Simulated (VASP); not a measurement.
# Ca3HfI (Pm-3m) in VASP: relaxation of cell and atoms with PBE

Aim: the relaxation of cell and atoms of Ca3HfI with PBE.

All numbers are computed with VASP 6.6.1; they aren't measurements. Logs are shortened: lines on timing, memory, paths and dates and some standing lists are left out, and cuts for length are marked.

### Step 1. The cell of the first run

It takes space group Pm-3m (No. 221, cubic). Conventional cell: a = 4.929 Å, b = 4.929 Å, c = 4.929 Å, α = 90.00°, β = 90.00°, γ = 90.00°. Within 3.3 Å of Ca (site symmetry 4/mmm) lie 2 I at 2.46 Å. Within 4.6 Å of Hf (site symmetry m-3m) lie 12 Ca at 3.49 Å and 8 I at 4.27 Å. Within 3.3 Å of I (site symmetry m-3m) lie 6 Ca at 2.46 Å.

The cell was generated, and may not be a known phase.

### Step 2. Relaxation of cell and atoms, PBE

File INCAR:

```
ALGO     = Normal         # electronic algorithm
EDIFF    = 1E-7           # SCF threshold, eV
EDIFFG   = -0.04          # ionic threshold
ENCUT    = 500            # plane-wave cutoff, eV
GGA      = PE             # functional
GGA_COMPAT= F            
IBRION   = 2              # ionic algorithm
ISIF     = 3              # what is computed and relaxed
ISMEAR   = 0              # smearing method
LASPH    = T              # aspherical terms in the spheres
LCHARG   = F              # write CHGCAR
LREAL    = F              # projectors in reciprocal space
LWAVE    = F              # write WAVECAR
NELM     = 120            # most SCF steps
NELMIN   = 4            
NSW      = 90             # ionic steps
PREC     = Accurate       # precision mode
SIGMA    = 0.1            # smearing width, eV
```

File KPOINTS:

```
k-points
0
Gamma
  4 4 4
```

File POSCAR:

```
Ca3HfI
1.0
    4.9293859800      0.0000000000      0.0000000000
    0.0000000000      4.9293859800      0.0000000000
    0.0000000000      0.0000000000      4.9293859800
Ca Hf I
3 1 1
Direct
    0.0000000000      0.5000000000      0.5000000000
    0.5000000000      0.5000000000      0.0000000000
    0.5000000000      0.0000000000      0.5000000000
    0.0000000000      0.0000000000      0.0000000000
    0.5000000000      0.5000000000      0.5000000000
```

Potentials or basis: VASP PAW PBE potentials, release 64 (Ca_sv, Hf_pv, I).

Launch:

```sh
> cat potpaw_PBE.64/Ca_sv/POTCAR potpaw_PBE.64/Hf_pv/POTCAR potpaw_PBE.64/I/POTCAR > POTCAR
> mpirun -np 1 vasp_std > vasp.out
```

OUTCAR:

```text
EDIFF = 1E-7
   EDIFFG = -0.04
   ENCUT = 500
   GGA = PE
   IBRION = 2
   ISIF = 3
   ISMEAR = 0
   LASPH = T
   LREAL = F
   NELM = 120
   NELMIN = 4
   NSW = 90
   PREC = Accurate

 ion  position               nearest neighbor table
   1  0.000  0.500  0.500-   5 2.46   5 2.46   4 3.49   4 3.49   4 3.49   4 3.49
   2  0.500  0.500  0.000-   5 2.46   5 2.46   4 3.49   4 3.49   4 3.49   4 3.49
   3  0.500  0.000  0.500-   5 2.46   5 2.46   4 3.49   4 3.49   4 3.49   4 3.49
   4  0.000  0.000  0.000-   1 3.49   2 3.49   3 3.49   1 3.49   3 3.49   1 3.49   2 3.49   1 3.49
                             2 3.49   3 3.49   3 3.49   2 3.49
   5  0.500  0.500  0.500-   1 2.46   2 2.46   3 2.46   2 2.46   3 2.46   1 2.46

  LATTYP: Found a simple cubic cell.
 ALAT       =     4.9293859800

  Lattice vectors:

 A1 = (   4.9293859800,   0.0000000000,   0.0000000000)
 A2 = (   0.0000000000,   4.9293859800,   0.0000000000)
 A3 = (   0.0000000000,   0.0000000000,   4.9293859800)

Analysis of symmetry for initial positions (statically):
=====================================================================
 Subroutine PRICEL returns:
 Original cell was already a primitive cell.

 Routine SETGRP: Setting up the symmetry group for a
 simple cubic supercell.

 Subroutine GETGRP returns: Found 48 space group operations
 (whereof 48 operations were pure point group operations)
 out of a pool of 48 trial point group operations.

The static configuration has the point symmetry O_h .

Analysis of symmetry for dynamics (positions and initial velocities):
=====================================================================
 Subroutine PRICEL returns:
 Original cell was already a primitive cell.

 Routine SETGRP: Setting up the symmetry group for a
 simple cubic supercell.

 Subroutine GETGRP returns: Found 48 space group operations
 (whereof 48 operations were pure point group operations)
 out of a pool of 48 trial point group operations.

The dynamic configuration has the point symmetry O_h .

 Subroutine INISYM returns: Found 48 space group operations
 (whereof 48 operations are pure point group operations),
 and found     1 'primitive' translations

----------------------------------------------------------------------------------------

                                     Primitive cell

  volume of cell :     119.7784

  direct lattice vectors                    reciprocal lattice vectors
     4.929385980  0.000000000  0.000000000     0.202865023  0.000000000  0.000000000
     0.000000000  4.929385980  0.000000000     0.000000000  0.202865023  0.000000000
     0.000000000  0.000000000  4.929385980     0.000000000  0.000000000  0.202865023

  length of vectors
     4.929385980  4.929385980  4.929385980     0.202865023  0.202865023  0.202865023

  position of ions in fractional coordinates (direct lattice)
     0.000000000  0.500000000  0.500000000
[... 60 lines left out ...]
   PREC   = accura    normal or accurate (medium, high low for compatibility)
   ISTART =      0    job   : 0-new  1-cont  2-samecut
   ICHARG =      2    charge: 1-file 2-atom 10-const
   ISPIN  =      1    spin polarized calculation?
   LNONCOLLINEAR =      F non collinear calculations
   LSORBIT =      F    spin-orbit coupling
   LASPH  =      T    aspherical Exc in radial PAW
   ENCUT  =  500.0 eV  36.75 Ry    6.06 a.u.   8.99  8.99  8.99*2*pi/ulx,y,z
   NELM   =    120;   NELMIN=  4; NELMDL= -5     # of ELM steps
   EDIFF  = 0.1E-06   stopping-criterion for ELM
   LREAL  =      F    real-space projection
   EDIFFG = -.4E-01   stopping-criterion for IOM
   NSW    =     90    number of steps for IOM
   IBRION =      2    ionic relax: 0-MD 1-quasi-New 2-CG
   NFREE  =      1    steps in history (QN), initial steepest desc. (CG)
   ISIF   =      3    stress and relaxation
   ISYM   =      2    0-nonsym 1-usesym 2-fastsym
   POTIM  = 0.5000    time-step for ionic-motion
   TEBEG  =    0.0;   TEEND  =   0.0 temperature during run
   PSTRESS=    0.0 pullay stress
   NELECT =      47.0000    total number of electrons
   NUPDOWN=      -1.0000    fix difference up-down
   EMIN   =  10.00;   EMAX   =-10.00  energy-range for DOS
   EFERMI =   0.00;   METHOD = LEGACY
   ISMEAR =     0;   SIGMA  =   0.10  broadening in eV -4-tet -1-fermi 0-gaus
   EFERMI_NEDOS =   21; number of points for ismear=-14 and -15
   IALGO  =     38    algorithm
   IMIX   =      4    mixing-type and parameters
     AMIX     =   0.40;   BMIX     =  1.00
     AMIX_MAG =   1.60;   BMIX_MAG =  1.00
  volume/ion in A,a.u.               =      23.96       161.66
  Fermi-wavevector in a.u.,A,eV,Ry     =   1.198527  2.264888 19.544332  1.436468
  Thomas-Fermi vector in A             =   2.334414
   LORBIT       =      0    0 simple, 1 ext, 2 COOP (PROOUT), +10 PAW based schemes
   GGA     = PE    functional components
   LHFCALC =     F    Hartree Fock is set to
   AEXX    =    0.0000 exact exchange contribution
   IVDW    =     0    specifies the selected vdW correction
   LEPSILON=     F    determine dielectric tensor
   LRPA    =     F    only Hartree local field effects (RPA)
 conjugate gradient relaxation of ions
 non-spin polarized calculation
 Gauss-broadening in eV      SIGMA  =   0.10
  energy-cutoff  :      500.00
  volume of cell :      119.78
 maximum number of plane-waves:      3112
 NGX is ok and might be reduce to    36

--------------------------------------- Ionic step        1  -------------------------------------------

 number of electron      47.0000021 magnetization

 Free energy of the ion-electron system (eV)
  ---------------------------------------------------
  ext. energy  EPLUGINS =         0.00000000
  ---------------------------------------------------
  free energy    TOTEN  =        -9.05943435 eV

  energy without entropy =       -8.98613093  energy(sigma->0) =       -9.02278264

 E-fermi :   5.6142     XC(G=0): -10.0891

 val. band max:        5.6072289670   @ k =   0.5000   0.2500   0.0000
 cond. band min:       5.6332569113   @ k =   0.5000   0.2500   0.2500
 fundamental gap:      0.0260279443
 Fermi energy:         5.6142338554

 k-point     1 :       0.0000    0.0000    0.0000
  band No.  band energies     occupation
      1     -34.5904      2.00000
      2     -34.4801      2.00000
      3     -34.4801      2.00000
      4     -25.6191      2.00000
      5     -25.6191      2.00000
      6     -25.6191      2.00000
[... 415 lines left out ...]
--------------------------------------- Ionic step        4  -------------------------------------------

 number of electron      46.9999963 magnetization

 Free energy of the ion-electron system (eV)
  ---------------------------------------------------
  ext. energy  EPLUGINS =         0.00000000
  ---------------------------------------------------
  free energy    TOTEN  =       -14.54976038 eV

  energy without entropy =      -14.47425868  energy(sigma->0) =      -14.51200953

 E-fermi :   2.8496     XC(G=0):  -8.2120

 val. band max:        2.8305842110   @ k =   0.2500   0.0000   0.0000
 cond. band min:       2.8635499885   @ k =   0.2500   0.2500   0.2500
 fundamental gap:      0.0329657775
 Fermi energy:         2.8496163109

 k-point     1 :       0.0000    0.0000    0.0000
  band No.  band energies     occupation
      1     -38.9720      2.00000
      2     -38.9628      2.00000
      3     -38.9628      2.00000
      4     -29.4353      2.00000
      5     -29.4353      2.00000
      6     -29.4353      2.00000
[... 331 lines left out ...]
  FREE ENERGIE OF THE ION-ELECTRON SYSTEM (eV)
  ---------------------------------------------------
  free  energy   TOTEN  =       -14.5497603824 eV

  energy  without entropy=      -14.4742586759  energy(sigma->0) =      -14.51200953

 reached required accuracy - stopping structural energy minimisation
```

OSZICAR:

```text
N       E                     dE             d eps       ncg     rms          rms(c)
DAV:   1     0.429621590109E+03    0.42962E+03   -0.23313E+04   568   0.155E+03
DAV:   2     0.146062881222E+02   -0.41502E+03   -0.40856E+03   640   0.447E+02
DAV:   3    -0.102641967099E+02   -0.24870E+02   -0.24159E+02   864   0.842E+01
[... 57 lines left out ...]
DAV:   9    -0.145497602550E+02    0.11468E-05   -0.64657E-06   728   0.996E-03    0.488E-03
DAV:  10    -0.145497600805E+02    0.17450E-06   -0.14105E-06   568   0.305E-03    0.207E-03
DAV:  11    -0.145497605933E+02   -0.51284E-06   -0.26949E-07   492   0.255E-03    0.843E-04
DAV:  12    -0.145497603265E+02    0.26681E-06   -0.53203E-08   284   0.162E-03    0.680E-04
DAV:  13    -0.145497603824E+02   -0.55901E-07   -0.18854E-08   280   0.832E-04
   4 F= -.14549760E+02 E0= -.14512010E+02  d E =-.549033E+01
```

It took 4 min on 1 thread of Intel Xeon 8481C, shared host; peak memory 0.23 GiB.

What came out:

| Item | Value |
| --- | --- |
| Free energy | -14.5498 eV |
| Relaxed volume | 39.13 Å³/atom |
| Relaxed cell | a = 5.805 Å, b = 5.805 Å, c = 5.805 Å, α = 90.00°, β = 90.00°, γ = 90.00° |
| Space group after relaxing (to 0.1 Å) | Pm-3m (No. 221) |
| Energy gained by relaxing | 1098.1 meV/atom |
| Ionic steps | 4 |
| Pressure after relaxing | -0.1 GPa |
| Band gap on the k mesh | zero (an odd number of electrons rules out a gap without spin polarisation) |

The path:
```tsv
step	energy change (eV)	largest force (eV/Å)	pressure (GPa)	volume (Å³)
1	0.0000	0.0000	35.27	119.78
2	-4.9746	0.0000	-3.29	236.42
3	-5.4858	0.0000	0.49	191.11
4	-5.4903	0.0000	-0.15	195.64
```

Final structure:
```cif
data_structure
_symmetry_space_group_name_H-M 'P 1'
_symmetry_Int_Tables_number 1
_cell_length_a 5.8052
_cell_length_b 5.8052
_cell_length_c 5.8052
_cell_angle_alpha 90.000
_cell_angle_beta 90.000
_cell_angle_gamma 90.000
_cell_volume 195.64
loop_
_atom_site_label
_atom_site_type_symbol
_atom_site_fract_x
_atom_site_fract_y
_atom_site_fract_z
_atom_site_occupancy
Ca1 Ca 0.00000 0.50000 0.50000 1
Ca2 Ca 0.50000 0.50000 0.00000 1
Ca3 Ca 0.50000 0.00000 0.50000 1
Hf1 Hf 0.00000 0.00000 0.00000 1
I1 I 0.50000 0.50000 0.50000 1
```

Caveat: the volume moved by over 15 % at a fixed basis, so the end points are rough; spin-orbit coupling is left out, which moves the levels of the heavy elements.

The gap in the log of VASP goes by the Fermi energy; the results here count the filled bands.